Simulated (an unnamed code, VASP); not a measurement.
One calculation of C, two programs

```
C
1.0
     1.23248    0.71157    3.36094
    -1.23248    0.71157    3.36094
     0.00000   -1.42315    3.36094
C
2
Cartesian
  0.0000 -0.0450 1.7511
  0.0000 0.0450 8.3318
```

Change from the starting cell: mode 4 frozen in at +0.071 Å and mode 6 at -0.045 Å (largest displacements).

Alike in both runs: task single point; functional PBE; dispersion D3(BJ); k mesh 15 × 15 × 15; occupations gaussian, width 0.05 eV; no spin polarisation.

```csv
,VASP,unnamed code
version,VASP 6.6.1,unnamed code
potentials or method,"VASP PAW PBE potentials, release 64 (C)","scalar-relativistic, plane waves, PAW"
plane-wave cutoff (eV),520,520
valence electrons in the cell,8,8
```

The unnamed code gave:

| Property | Result |
| --- | --- |
| gap on the k mesh at the Fermi level (eV) | 0.35 |
| least direct gap on the mesh (eV) | 0.55 |
| pressure (GPa) | 2.8 |
| traceless stress, the component that is largest in VASP (GPa) | 12.21 |
| rms of the force components (eV/Å) | 3.240 |

Q: What did VASP give for the same quantities?

A: gap on the k mesh at the Fermi level (eV): 0.34; least direct gap on the mesh (eV): 0.55; pressure (GPa): 3.2; traceless stress, the component that is largest in VASP (GPa): 12.59; rms of the force components (eV/Å): 3.244.

Atom by atom the forces differ by 0.008 eV/Å (rms over components).

Run times:

|  | VASP | unnamed code |
| --- | --- | --- |
| wall time | not given | 4.7 s |
| run on | 1 core | 1 thread |
| processor | AMD EPYC 9R45 (Zen 5) | AMD EPYC 9R45 (Zen 5) |
| launch command | `mpirun -np 1 vasp_std > vasp.out` | `dft run input.yaml --threads 1 --pin off --max-ram 2048MiB --backend cpu --events-out ev --progress --plain --runs-dir out` |

Each time is that of a single run on a shared host, so it is rough. A run may also have computed things that aren't shown. The unnamed code was a development build. These times show the scale of the cost.
